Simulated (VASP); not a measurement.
Input of a VASP 6.6.1 run:

File INCAR:

```
SYSTEM = HCN
PREC = Accurate ; ENCUT = 1330
EDIFF = 1E-6 ; ISMEAR = -1
SIGMA = 0.05 ; LREAL = .FALSE.
LASPH = .TRUE. ; NELM = 120
ALGO = Normal ; ISIF = 2
LWAVE = .FALSE. ; LCHARG = .TRUE.
GGA = PE ; LELF = .TRUE.
LVHAR = .TRUE. ; NBANDS = 12
GGA_COMPAT = .FALSE.
```

File KPOINTS:

```
regular mesh
0
G
  8 8 8
  0 0 0
```

The input POSCAR:

```
HCN
1.0
   -2.4902759737      2.4902759737      2.1402220821
    2.4902759737     -2.4902759737      2.1402220821
    2.4902759737      2.4902759737     -2.1402220821
N C H
1 1 1
Direct
    0.2744557275      0.2744557275      0.0000000000
    0.0043148939      0.0043148939      0.0000000000
    0.7489293786      0.7489293786      0.0000000000
```

Potentials or basis: VASP PAW PBE potentials, release 64 (N_h, C_h, H_h).

Launch:

```console
$ cat potpaw_PBE.64/N_h/POTCAR potpaw_PBE.64/C_h/POTCAR potpaw_PBE.64/H_h/POTCAR > POTCAR
$ mpirun -np 1 vasp_std > vasp.out
```

**Question.** What does it give for the largest force?

**Answer.** 0.047 eV/Å.

**Question.** Estimate the pressure.

**Answer.** 0.0 GPa.

**Question.** Predict the band gap on the k mesh.

**Answer.** 6.97 eV (least direct gap 7.13 eV).

Forces in eV/Å, atoms in the order of the input:
```
N    0.000  0.000  0.028
C    0.000  0.000 -0.047
H    0.000  0.000  0.019
```

Caveat: this functional lacks dispersion, which holds the molecules together, so the pressure and a relaxed volume are unreliable; this functional lacks dispersion, which binds layers or chains, so the pressure and a relaxed spacing across them are unreliable. A k mesh can miss the band edges.

Run time: the PBE single point behind this (3 atoms in its input) took 1.9 min on one MPI rank of Intel Xeon 6975P-C (Granite Rapids). The host was shared with other jobs, which can slow a run.
